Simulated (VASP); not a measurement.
Wanted: the native input for a VASP 6.6.1 run.

| Property | Result |
| --- | --- |
| Task | electric field gradients |
| Functional | PBE |
| Potentials or basis | VASP PAW PBE potentials, release 64 (Cm, Pd) |
| Cutoff | 520 eV |
| k mesh | 9 × 9 × 9 |
| Occupations | fermi-dirac, width 0.08 eV |
| Spin | collinear spin |
| Starting moments | [7.0, 0.0, 0.0, 0.0] μB |
| Dipole correction | no |
| Further INCAR settings | ALGO = Normal; EDIFF = 1e-08; NBANDS = 36 |

The structure of CmPd3 lies in POSCAR:

```
CmPd3
1.0
    4.1470000000      0.0000000000      0.0000000000
    0.0000000000      4.1470000000      0.0000000000
    0.0000000000      0.0000000000      4.1470000000
Cm Pd
1 3
Direct
    0.0000000000      0.0000000000      0.0000000000
    0.0000000000      0.5000000000      0.5000000000
    0.5000000000      0.0000000000      0.5000000000
    0.5000000000      0.5000000000      0.0000000000
```

One way to write it, as run:

INCAR

```
SYSTEM = CmPd3
  PREC = Accurate
  ENCUT = 520
  EDIFF = 1E-8
  ISMEAR = -1
  SIGMA = 0.08
  LREAL = .FALSE.
  LASPH = .TRUE.
  NELM = 150
  ALGO = Normal
  ISIF = 2
  LWAVE = .FALSE.
  LCHARG = .FALSE.
  ISPIN = 2
  MAGMOM = 7 0 0 0
  LORBIT = 11
  LMAXMIX = 6
  GGA = PE
  LEFG = .TRUE.
  NBANDS = 36
```

KPOINTS

```
Automatic mesh
0
G
  9 9 9
  0 0 0
```

Potentials or basis: VASP PAW PBE potentials, release 64 (Cm, Pd).

Run with:

```sh
$ cat potpaw_PBE.64/Cm/POTCAR potpaw_PBE.64/Pd/POTCAR > POTCAR
$ mpirun -np 1 vasp_std > vasp.out
```

Results of the run:

The pressure is -1.6 GPa. The net moment is 1.11 μB per cell and the site moments are Cm +0.93; Pd +0.05 μB. The largest electric field gradient by atom is Cm -0.0; Pd -63.9 V/Å² and the valence electrons inside the program's atomic spheres are Cm 16.41; Pd 9.42.

Caveat: the magnetic or orbital state may not be the lowest; without QUAD_EFG the Cq values of the log hold for a quadrupole moment of 1 mb, not for the nuclei.

Run time: 4.5 min on 1 thread of Intel(R) Xeon(R) Platinum 8488C (Sapphire Rapids) (shared host), peak memory 0.31 GiB.
